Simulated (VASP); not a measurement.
Write the native input for VASP 6.6.1 that does the following.

| Property | Result |
| --- | --- |
| Task | single point |
| Functional | PBE |
| Potentials or basis | VASP PAW PBE potentials, release 64 (Mg, Se) |
| Cutoff | 600 eV |
| k mesh | 8 × 8 × 8 |
| Occupations | fermi-dirac, width 0.02 eV |
| Spin | no spin polarisation |
| Dipole correction | no |
| Further INCAR settings | ALGO = Normal; EDIFF = 1e-06; NBANDS = 11 |

The structure of MgSe lies in POSCAR:

```
MgSe
1.0
    0.0000000000      2.7362756103      2.7362756103
    2.8692586050      0.0000000000      2.7362756103
    2.8692586050      2.7362756103      0.0000000000
Mg Se
1 1
Direct
    0.0000000000      0.0000000000      0.0000000000
    0.5000000000      0.5000000000      0.5000000000
```

This cell differs from its parent crystal: uniaxial x strain +4.9%.

These files were run (other wordings do the same):

INCAR

```
PREC = Accurate ; ENCUT = 600
EDIFF = 1E-6 ; ISMEAR = -1
SIGMA = 0.02 ; LREAL = False
LASPH = True ; NELM = 120
ALGO = Normal ; ISIF = 2
LWAVE = False ; LCHARG = False
GGA = PE ; NBANDS = 11
GGA_COMPAT = False
```

KPOINTS

```
Automatic mesh
0
Gamma
  8 8 8
```

Potentials or basis: VASP PAW PBE potentials, release 64 (Mg, Se).

Run with:

```bash
$ cat potpaw_PBE.64/Mg/POTCAR potpaw_PBE.64/Se/POTCAR > POTCAR
$ mpirun -np 1 vasp_std > vasp.out
```

Results of the run:

```json
{
  "Pressure": "-1.5 GPa",
  "Band gap on the k mesh": "1.51 eV (least direct gap 2.08 eV)"
}
```

Caveat: the cell differs from its parent crystal (uniaxial x strain +4.9%).

It took 37 s on 1 thread of Intel Xeon 8259CL, on a shared host, peak memory 0.2 GiB.
